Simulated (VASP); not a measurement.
Nb2Sb3:

```xyz
5
Lattice="4.3741 0.0000 0.0000 -2.1871 3.7881 0.0000 0.0000 0.0000 6.8054" Properties=species:S:1:pos:R:3 pbc="T T T"
Nb    0.0000    2.5254    1.6673
Nb    2.1871    1.2627    5.1381
Sb    0.0000    0.0000    0.0000
Sb    0.0000    2.5254    4.3895
Sb    2.1871    1.2627    2.4159
```

- Program: VASP 6.6.1
- Task: relaxation of cell and atoms
- Functional: PBE
- Potentials or basis: VASP PAW PBE potentials, release 64 (Nb_sv, Sb)
- Cutoff: 600 eV
- k mesh: 6 × 6 × 4
- Occupations: gaussian, width 0.1 eV
- Spin: no spin polarisation

At the start: pressure 15.3 GPa; volume 22.55 Å³/atom.

How do energy, volume and symmetry change on relaxing?

Over 26 steps the energy falls by 537.3 meV/atom and the volume is 23.59 Å³/atom (+4.6 %); space group P-3m1 (No. 164, to 0.1 Å) before and after.

Step by step:
```
step  energy change (eV)  largest force (eV/Å)  pressure (GPa)  volume (Å³)
   1              0.0000                2.6902           15.27       112.76
   2             -0.0080                0.2391          -11.07       151.57
   3             -0.8812                1.1891           -1.93       130.12
   4             -0.8823                1.2294           -1.51       129.49
   5             -1.0759                1.2898           -1.54       127.55
   6             -1.6026                1.2034           -0.96       121.75
   7             -1.8889                1.2855            7.50       110.30
   8             -1.9154                1.0314            5.15       112.44
   9             -2.0237                1.0104            3.51       113.85
  10             -2.2377                0.7478           -0.12       118.08
  11             -2.2836                0.7795           -3.10       126.51
  12             -2.3263                0.4559           -2.15       121.56
  13             -2.5038                0.5616           -1.60       121.69
  14             -2.5133                0.8147           -1.25       121.69
  15             -2.5135                0.7514           -1.33       121.69
  16             -2.5884                0.6415           -0.59       120.05
  17             -2.6542                0.2682            1.48       116.85
  18             -2.6666                0.2999           -0.17       118.53
  19             -2.6667                0.2913           -0.07       118.42
  20             -2.6718                0.2133           -0.20       118.55
  21             -2.6789                0.1726           -0.57       118.92
  22             -2.6827                0.1753            0.06       118.09
  23             -2.6831                0.1761            0.38       117.70
  24             -2.6859                0.0589            0.22       117.71
  25             -2.6863                0.0422            0.13       117.71
  26             -2.6865                0.0237           -0.08       117.97
```

Final structure:
```
Nb Sb
1.0
     4.92799    0.00000    0.00000
    -2.46399    4.26776    0.00000
     0.00000    0.00000    5.60943
Nb Sb
2 3
Direct
  0.33333 0.66667 0.11530
  0.66667 0.33333 0.88470
  0.00000 0.00000 0.00000
  0.33333 0.66667 0.62522
  0.66667 0.33333 0.37478
```

Caveat: a cell axis changed by over 15 % at a fixed basis, so the end point is rough; an odd number of electrons without spin polarisation forces a metal; a magnetic or distorted state may lie lower.

The PBE cell relaxation behind this (5 atoms in its input) took 40 min of wall time on one MPI rank of AMD EPYC 7R13 (Zen 3). Launch command: `mpirun -np 1 vasp_std > vasp.out`. The host was shared, so the time is rough.
